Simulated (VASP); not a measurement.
Write the native input for VASP 6.6.1 that does the following.

```yaml
Task: single point
Functional: PBE
Potentials_or_basis: VASP PAW PBE potentials, release 64 (Al, P)
Cutoff: 500 eV
k_mesh: 6 × 6 × 6
Occupations: gaussian, width 0.01 eV
Spin: no spin polarisation
Dipole_correction: no
Further_INCAR_settings: ALGO = Normal; EDIFF = 1e-06; NBANDS = 11
```

The structure of AlP lies in POSCAR:

```
AlP
1.0
    0.0000000000      2.7255000000      2.7255000000
    2.7255000000      0.0000000000      2.7255000000
    2.7255000000      2.7255000000      0.0000000000
Al P
1 1
Direct
   -0.0091726289      0.0091726289      0.0091726289
    0.2500000000      0.2500000000      0.2500000000
```

One way to write it, as run:

INCAR

```
SYSTEM = AlP
ALGO     = Normal         ! electronic algorithm
EDIFF    = 1E-6           ! SCF threshold, eV
ENCUT    = 500            ! plane-wave cutoff, eV
GGA      = PE             ! functional
GGA_COMPAT= .FALSE.      
ISIF     = 2              ! what is computed and relaxed
ISMEAR   = 0              ! smearing method
LASPH    = .TRUE.         ! aspherical terms in the spheres
LCHARG   = .FALSE.        ! write CHGCAR
LREAL    = .FALSE.        ! projectors in reciprocal space
LWAVE    = .FALSE.        ! write WAVECAR
NBANDS   = 11             ! bands
NELM     = 120            ! most SCF steps
PREC     = Accurate       ! precision mode
SIGMA    = 0.01           ! smearing width, eV
```

KPOINTS

```
k-points
0
G
  6 6 6
  0 0 0
```

Potentials or basis: VASP PAW PBE potentials, release 64 (Al, P).

Launch:

```bash
$ cat potpaw_PBE.64/Al/POTCAR potpaw_PBE.64/P/POTCAR > POTCAR
$ mpirun -np 1 vasp_std > vasp.out
```

It gave:

| Item | Value |
| --- | --- |
| Pressure | 2.8 GPa |
| Largest force | 0.517 eV/Å |
| Band gap on the k mesh | 1.42 eV, indirect (least direct gap 3.21 eV) |

Wall time 14 s on 1 thread of Intel Xeon 6975P-C (shared host), peak memory 0.16 GiB.
